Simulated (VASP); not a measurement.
# SiHC (Pm) in VASP: relaxation of cell and atoms with PBE

Aim: the relaxation of cell and atoms of SiHC with PBE.

Everything below comes from runs of VASP 6.6.1. Logs are shortened: lines on timing, memory, paths and dates and some standing lists are left out, and cuts for length are marked.

## Step 1: The cell of the first run

It takes space group Pm (No. 6, monoclinic). The conventional cell has a = 5.302 Å, b = 3.102 Å, c = 5.327 Å, α = 90.00°, β = 96.76°, γ = 90.00°. Within 2.0 Å of Si (site symmetry m) lie 1 H at 1.51 Å and 3 C at 1.85 to 1.89 Å. Si (site symmetry m) has 3 C at 1.78 to 1.86 Å within 2.4 Å. Within 1.5 Å of H (site symmetry m) lie 1 C at 1.11 Å. H (site symmetry m) has 1 Si at 1.51 Å within 2.0 Å. C (site symmetry m) has 1 H at 1.11 Å within 1.5 Å. C (site symmetry m) has 3 Si at 1.78 to 1.85 Å within 2.4 Å.

## Step 2: Relaxation of cell and atoms, PBE

Input file INCAR:

```
SYSTEM = SiHC
  ALGO = Normal
  EDIFF = 1E-6
  EDIFFG = -0.01
  ENCUT = 600
  GGA = PE
  IBRION = 2
  ISIF = 3
  ISMEAR = 0
  LASPH = .TRUE.
  LCHARG = .FALSE.
  LREAL = .FALSE.
  LWAVE = .FALSE.
  NELM = 80
  NSW = 100
  PREC = Accurate
  SIGMA = 0.02
```

Input file KPOINTS:

```
k-points
0
G
  6 10 6
  0 0 0
```

Input file POSCAR:

```
SiHC
1.0
    5.3022258768      0.0000000000      0.0000000000
    0.0000000000      3.1024694765      0.0000000000
   -0.6272360853      0.0000000000      5.2900948562
Si H C
2 2 2
Direct
    0.5563011606      0.0000000000      0.8925245100
    0.4715233882      0.5000000000      0.3848801737
    0.2145284685      0.5000000000      0.7375020296
    0.8356327230      0.0000000000      0.8650663339
    0.4212980687      0.5000000000      0.7246101728
    0.5007161910      0.0000000000      0.2287501133
```

Potentials or basis: VASP PAW PBE potentials, release 64 (Si, H, C).

On the command line:

```
> cat potpaw_PBE.64/Si/POTCAR potpaw_PBE.64/H/POTCAR potpaw_PBE.64/C/POTCAR > POTCAR
> mpirun -np 1 vasp_std > vasp.out
```

OUTCAR:

```text
SYSTEM = SiHC
   EDIFF = 1E-6
   EDIFFG = -0.01
   ENCUT = 600
   GGA = PE
   IBRION = 2
   ISIF = 3
   ISMEAR = 0
   LASPH = .TRUE.
   LREAL = .FALSE.
   NELM = 80
   NSW = 100
   PREC = Accurate

 ion  position               nearest neighbor table
   1  0.556  0.000  0.893-   4 1.51   6 1.85   5 1.89   5 1.89   2 3.10   2 3.10   2 3.12   2 3.12

   2  0.472  0.500  0.385-   6 1.78   6 1.78   5 1.86   1 3.10   1 3.10   1 3.12   1 3.12
   3  0.215  0.500  0.738-   5 1.11
   4  0.836  0.000  0.865-   1 1.51
   5  0.421  0.500  0.725-   3 1.11   2 1.86   1 1.89   1 1.89
   6  0.501  0.000  0.229-   2 1.78   2 1.78   1 1.85

  LATTYP: Found a simple monoclinic cell.
 ALAT       =     5.3022258768
 B/A-ratio  =     0.5851258601
 C/A-ratio  =     1.0047007184
 COS(beta)  =    -0.1177432713

  Lattice vectors:

 A1 = (   5.3022258768,   0.0000000000,   0.0000000000)
 A2 = (   0.0000000000,   3.1024694765,   0.0000000000)
 A3 = (  -0.6272360853,   0.0000000000,   5.2900948562)

Analysis of symmetry for initial positions (statically):
=====================================================================
 Subroutine PRICEL returns:
 Original cell was already a primitive cell.

 Routine SETGRP: Setting up the symmetry group for a
 simple monoclinic supercell.

 Subroutine GETGRP returns: Found  2 space group operations
 (whereof  2 operations were pure point group operations)
 out of a pool of  4 trial point group operations.

The static configuration has the point symmetry C_1h.

Analysis of symmetry for dynamics (positions and initial velocities):
=====================================================================
 Subroutine PRICEL returns:
 Original cell was already a primitive cell.

 Routine SETGRP: Setting up the symmetry group for a
 simple monoclinic supercell.

 Subroutine GETGRP returns: Found  2 space group operations
 (whereof  2 operations were pure point group operations)
 out of a pool of  4 trial point group operations.

The dynamic configuration has the point symmetry C_1h.

 Subroutine INISYM returns: Found  2 space group operations
 (whereof  2 operations are pure point group operations),
 and found     1 'primitive' translations

----------------------------------------------------------------------------------------

                                     Primitive cell

  volume of cell :      87.0220

  direct lattice vectors                    reciprocal lattice vectors
[... 116 lines left out ...]
  volume/ion in A,a.u.               =      14.50        97.88
  Fermi-wavevector in a.u.,A,eV,Ry     =   0.968180  1.829594 12.753717  0.937372
  Thomas-Fermi vector in A             =   2.098127
   LORBIT       =      0    0 simple, 1 ext, 2 COOP (PROOUT), +10 PAW based schemes
   GGA     = PE    functional components
   LHFCALC =     F    Hartree Fock is set to
   AEXX    =    0.0000 exact exchange contribution
   IVDW    =     0    specifies the selected vdW correction
   LEPSILON=     F    determine dielectric tensor
   LRPA    =     F    only Hartree local field effects (RPA)
 conjugate gradient relaxation of ions
 non-spin polarized calculation
 Gauss-broadening in eV      SIGMA  =   0.02
  energy-cutoff  :      600.00
  volume of cell :       87.02
 maximum number of plane-waves:      2928
   NGX = 21   NGY = 13   NGZ = 21

--------------------------------------- Ionic step        1  -------------------------------------------

 number of electron      18.0000000 magnetization

 Free energy of the ion-electron system (eV)
  ---------------------------------------------------
  ext. energy  EPLUGINS =         0.00000000
  ---------------------------------------------------
  free energy    TOTEN  =       -35.75415748 eV

  energy without entropy =      -35.75415748  energy(sigma->0) =      -35.75415748

------------------------ aborting loop because EDIFF is reached ----------------------------------------

  FORCE on cell =-STRESS in cart. coord.  units (eV):
  Direction    XX          YY          ZZ          XY          YZ          ZX
  --------------------------------------------------------------------------------------
  -------------------------------------------------------------------------------------
  Total        0.0003814     -0.0741847     -0.0479556      0.0000000      0.0000000      0.0263332
  in kB        0.0070221     -1.3658280     -0.8829189      0.0000000      0.0000000      0.4848253
  external PRESSURE =      -0.7472416 kB  Pullay stress =       0.0000000 kB
[... 187 lines left out ...]
--------------------------------------- Ionic step        6  -------------------------------------------

 number of electron      18.0000001 magnetization

 Free energy of the ion-electron system (eV)
  ---------------------------------------------------
  ext. energy  EPLUGINS =         0.00000000
  ---------------------------------------------------
  free energy    TOTEN  =       -35.75423462 eV

  energy without entropy =      -35.75423462  energy(sigma->0) =      -35.75423462

 E-fermi :   1.9434     XC(G=0):  -7.8592

 val. band max:        1.8475990523   @ k =   0.5000   0.5000  -0.0000
 cond. band min:       3.4451542099   @ k =   0.5000   0.5000   0.5000
 fundamental gap:      1.5975551576
 Fermi energy:         1.9433989652

 k-point     1 :       0.0000    0.0000    0.0000
  band No.  band energies     occupation
      1     -12.2113      2.00000
      2      -9.3872      2.00000
      3      -6.1772      2.00000
      4      -4.6520      2.00000
      5      -1.6271      2.00000
      6      -0.8916      2.00000
      7      -0.2322      2.00000
      8       0.5399      2.00000
      9       0.7845      2.00000
     10       4.9733      0.00000
     11       5.0540      0.00000
     12       6.6741      0.00000
     13       8.3187      0.00000
[... 354 lines left out ...]
  band No.  band energies     occupation
      1     -10.0682      2.00000
      2      -9.0565      2.00000
      3      -5.3239      2.00000
      4      -5.0288      2.00000
      5      -3.0339      2.00000
      6      -2.7426      2.00000
      7      -2.6800      2.00000
      8      -1.5463      2.00000
      9       1.8476      2.00000
     10       3.8818      0.00000
     11       6.7693      0.00000
     12       8.1003      0.00000
     13       8.1233      0.00000

 [... further k-points ...]

------------------------ aborting loop because EDIFF is reached ----------------------------------------

  FORCE on cell =-STRESS in cart. coord.  units (eV):
  Direction    XX          YY          ZZ          XY          YZ          ZX
  --------------------------------------------------------------------------------------
  -------------------------------------------------------------------------------------
  Total        0.0111245      0.0116180      0.0206734      0.0000000      0.0000000      0.0121012
  in kB        0.2049361      0.2140274      0.3808449      0.0000000      0.0000000      0.2229283
  external PRESSURE =       0.2666028 kB  Pullay stress =       0.0000000 kB
[... 21 lines left out ...]
  FREE ENERGIE OF THE ION-ELECTRON SYSTEM (eV)
  ---------------------------------------------------
  free  energy   TOTEN  =       -35.7542346214 eV

  energy  without entropy=      -35.7542346214  energy(sigma->0) =      -35.75423462

 reached required accuracy - stopping structural energy minimisation
```

OSZICAR:

```text
N       E                     dE             d eps       ncg     rms          rms(c)
DAV:   1     0.692787882872E+02    0.69279E+02   -0.82907E+03  3120   0.129E+03
DAV:   2    -0.328689631601E+02   -0.10215E+03   -0.96626E+02  4412   0.208E+02
DAV:   3    -0.410093733586E+02   -0.81404E+01   -0.81041E+01  4093   0.632E+01
DAV:   4    -0.412035674461E+02   -0.19419E+00   -0.19400E+00  4135   0.114E+01
[... 31 lines left out ...]
DAV:   2    -0.357542162701E+02    0.41410E-07   -0.14866E-06  3620   0.973E-03
   5 F= -.35754216E+02 E0= -.35754216E+02  d E =-.172216E-04
       N       E                     dE             d eps       ncg     rms          rms(c)
DAV:   1    -0.357542369366E+02   -0.20625E-04   -0.76823E-04  3150   0.231E-01    0.109E-02
DAV:   2    -0.357542353544E+02    0.15822E-05   -0.21710E-05  4290   0.376E-02    0.634E-03
DAV:   3    -0.357542346214E+02    0.73305E-06   -0.36072E-06  3825   0.137E-02
   6 F= -.35754235E+02 E0= -.35754235E+02  d E =-.183513E-04
```

CONTCAR:

```text
SiHC
   1.00000000000000
     5.3023155079137290    0.0000000000000000    0.0026094461677887
     0.0000000000000000    3.1010076878848172    0.0000000000000000
    -0.6246437217572973    0.0000000000000000    5.2890806415911698
  Si              H               C
     2     2     2
Direct
     0.5562051076725748    0.0000000000000000    0.8923860234391752
     0.4719322470314453    0.5000000000000000    0.3849641504928429
     0.2144415587946496    0.5000000000000000    0.7376355346623975
     0.8354480643930440    0.0000000000000000    0.8651308523556123
     0.4212712127175475    0.5000000000000000    0.7245654711776526
     0.5007018093907389    0.0000000000000000    0.2286513011723236

  0.00000000E+00  0.00000000E+00  0.00000000E+00
  0.00000000E+00  0.00000000E+00  0.00000000E+00
  0.00000000E+00  0.00000000E+00  0.00000000E+00
  0.00000000E+00  0.00000000E+00  0.00000000E+00
  0.00000000E+00  0.00000000E+00  0.00000000E+00
  0.00000000E+00  0.00000000E+00  0.00000000E+00
```

Run time: 4.8 min. Hardware: 1 thread of Intel Xeon Platinum 8488C (Sapphire Rapids), shared host; peak memory 0.33 GiB.

What came out:

```
Free energy                            : -35.7542 eV
Relaxed volume                         : 14.50 Å³/atom
Relaxed cell                           : a = 5.302 Å, b = 3.101 Å, c = 5.326 Å, α = 90.00°, β = 96.71°, γ = 90.00°
Space group after relaxing (to 0.05 Å) : Pm (No. 6)
Energy gained by relaxing              : 0.0 meV/atom
Ionic steps                            : 6
Pressure after relaxing                : 0.0 GPa
Largest force after relaxing           : 0.005 eV/Å
Band gap on the k mesh                 : 1.60 eV, indirect (least direct gap 1.92 eV)
```

Forces in eV/Å, atoms in the order of the input:
```
Si  -0.003  0.000 -0.002
Si   0.002  0.000 -0.003
H   -0.002  0.000  0.002
H   -0.001  0.000 -0.003
C    0.003  0.000  0.001
C    0.001  0.000  0.005
```

Final structure:
```yaml
crystal:
  lattice:
    - [5.30232, 0.00000, 0.00261]
    - [0.00000, 3.10101, 0.00000]
    - [-0.62464, 0.00000, 5.28908]
  atoms:
    - { symbol: Si, position: [0.55621, 0.00000, 0.89239] }
    - { symbol: Si, position: [0.47193, 0.50000, 0.38496] }
    - { symbol: H, position: [0.21444, 0.50000, 0.73764] }
    - { symbol: H, position: [0.83545, 0.00000, 0.86513] }
    - { symbol: C, position: [0.42127, 0.50000, 0.72457] }
    - { symbol: C, position: [0.50070, 0.00000, 0.22865] }
```
